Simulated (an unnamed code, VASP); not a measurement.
## One calculation of SiBiS, two programs

```
Si Bi S
1.0
     3.52147    0.00000    0.00000
     0.00000    3.52147    0.00000
     0.00000    0.00000    5.75008
Si Bi S
1 1 1
Direct
  0.00000 0.00000 0.50000
  0.50000 0.50000 0.00000
  0.50000 0.50000 0.50000
```

Alike in both runs: functional PBE; k mesh 6 × 6 × 4; occupations gaussian, width 0.1 eV; no spin polarisation.

The unnamed code relaxed the structure, and its values are those at the end. VASP's run is a single point on that final structure, the one shown.

|  | VASP | unnamed code |
| --- | --- | --- |
| version | VASP 6.6.1 | unnamed code |
| potentials or method | VASP PAW PBE potentials, release 64 (Si, Bi_d, S) | scalar-relativistic, plane waves, PAW |
| plane-wave cutoff (eV) | 520 | 420 |
| valence electrons in the cell | 25 | 25 |

The unnamed code gave:

| Quantity | Value |
| --- | --- |
| gap on the k mesh at the Fermi level (eV) | none |
| pressure (GPa) | 0.3 |

Task: What did VASP give for the same quantities?

Result: gap on the k mesh at the Fermi level (eV): none; pressure (GPa): 0.2.

A gap of «none» marks a metal or a gap that the smearing closes. The functional is the same, so the differences come from potentials, cutoffs and numerics.

Spin-orbit coupling is off throughout.

How long it took:

- unnamed code: 7.2 s of wall time on 1 thread of an Arm Neoverse V1, started by `dft run input.yaml --threads 1 --pin off --max-ram 2560MiB --backend cpu --events-out ev --progress --plain --runs-dir out`.

Each time is that of a single run on a host shared with other jobs, which can slow it. The unnamed code's time covers its whole relaxation, of 3 steps. The unnamed code was a development build. These times show the scale of the cost.
